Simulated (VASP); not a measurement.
The system is HgTe.

```xyz
6
Lattice="4.6554 0.0000 0.0000 -2.3277 4.0317 0.0000 0.0000 0.0000 10.4232" Properties=species:S:1:pos:R:3 pbc="T T T"
Hg    0.7359    1.2746    0.0000
Hg   -1.5918    2.7571    6.9488
Hg    3.1837    0.0000    3.4744
Te    1.1303    1.9577    5.2116
Te   -1.1974    2.0740    1.7372
Te    2.3949    0.0000    8.6860
```

```yaml
Program: VASP 6.6.1
Task: relaxation of cell and atoms
Functional: PBE
Potentials_or_basis: VASP PAW PBE potentials, release 64 (Hg, Te)
Cutoff: 600 eV
k_mesh: 3 × 3 × 1
Occupations: gaussian, width 0.02 eV
Spin: no spin polarisation
```

At the start: pressure 1.8 GPa; volume 32.61 Å³/atom.

Where does the relaxation end?

Over 30 steps the energy falls by 16.2 meV/atom and the volume is 36.46 Å³/atom (+11.8 %); space group P3_121 (No. 152, to 0.05 Å).

The path:
| step | energy change (eV) | largest force (eV/Å) | pressure (GPa) | volume (Å³) |
| --- | --- | --- | --- | --- |
| 1 | 0.0000 | 0.1549 | 1.75 | 195.64 |
| 2 | -0.0450 | 0.1954 | -0.39 | 205.92 |
| 3 | -0.0472 | 0.1350 | -0.03 | 203.98 |
| 4 | -0.0555 | 0.1232 | -0.01 | 204.54 |
| 5 | -0.0712 | 0.0860 | 0.05 | 206.14 |
| 6 | -0.0677 | 0.0657 | 0.28 | 209.06 |
| 7 | -0.0750 | 0.0498 | 0.15 | 207.53 |
| 8 | -0.0775 | 0.0769 | -0.13 | 209.96 |
| 9 | -0.0776 | 0.0843 | -0.16 | 210.56 |
| 10 | -0.0799 | 0.0645 | -0.12 | 210.87 |
| 11 | -0.0837 | 0.0689 | 0.07 | 211.78 |
| 12 | -0.0840 | 0.0705 | 0.15 | 212.09 |
| 13 | -0.0856 | 0.0720 | 0.04 | 213.40 |
| 14 | -0.0869 | 0.0748 | -0.12 | 215.60 |
| 15 | -0.0891 | 0.0668 | -0.05 | 215.78 |
| 16 | -0.0935 | 0.0724 | 0.12 | 216.32 |
| 17 | -0.0916 | 0.1218 | 0.50 | 217.40 |
| 18 | -0.0945 | 0.0905 | 0.26 | 216.72 |
| 19 | -0.0957 | 0.0676 | 0.21 | 217.44 |
| 20 | -0.0968 | 0.0059 | -0.03 | 219.62 |
| 21 | -0.0969 | 0.0084 | 0.01 | 219.22 |
| 22 | -0.0969 | 0.0106 | 0.01 | 219.15 |
| 23 | -0.0966 | 0.0386 | 0.09 | 218.30 |
| 24 | -0.0969 | 0.0129 | 0.05 | 219.10 |
| 25 | -0.0970 | 0.0100 | 0.01 | 219.13 |
| 26 | -0.0971 | 0.0044 | -0.03 | 219.21 |
| 27 | -0.0971 | 0.0061 | -0.04 | 219.24 |
| 28 | -0.0972 | 0.0063 | -0.01 | 219.00 |
| 29 | -0.0972 | 0.0131 | 0.02 | 218.71 |
| 30 | -0.0973 | 0.0066 | 0.00 | 218.75 |

Final structure:
```cif
data_structure
_symmetry_space_group_name_H-M 'P 1'
_symmetry_Int_Tables_number 1
_cell_length_a 4.9507
_cell_length_b 4.9507
_cell_length_c 10.3059
_cell_angle_alpha 90.000
_cell_angle_beta 90.000
_cell_angle_gamma 120.000
_cell_volume 218.75
loop_
_atom_site_label
_atom_site_type_symbol
_atom_site_fract_x
_atom_site_fract_y
_atom_site_fract_z
_atom_site_occupancy
Hg1 Hg 0.28297 0.28297 0.00000 1
Hg2 Hg 0.00000 0.71703 0.66667 1
Hg3 Hg 0.71703 0.00000 0.33333 1
Te1 Te 0.51054 0.51054 0.50000 1
Te2 Te 0.00000 0.48946 0.16667 1
Te3 Te 0.48946 0.00000 0.83333 1
```

Caveat: the k points lie up to 0.61 Å⁻¹ apart in the final cell.

Run time: the PBE cell relaxation behind this (6 atoms in its input) took 12 min on one MPI rank of Intel Xeon Platinum 8488C (Sapphire Rapids). Command: `mpirun -np 1 vasp_std > vasp.out`. The host was shared, so the time is rough.
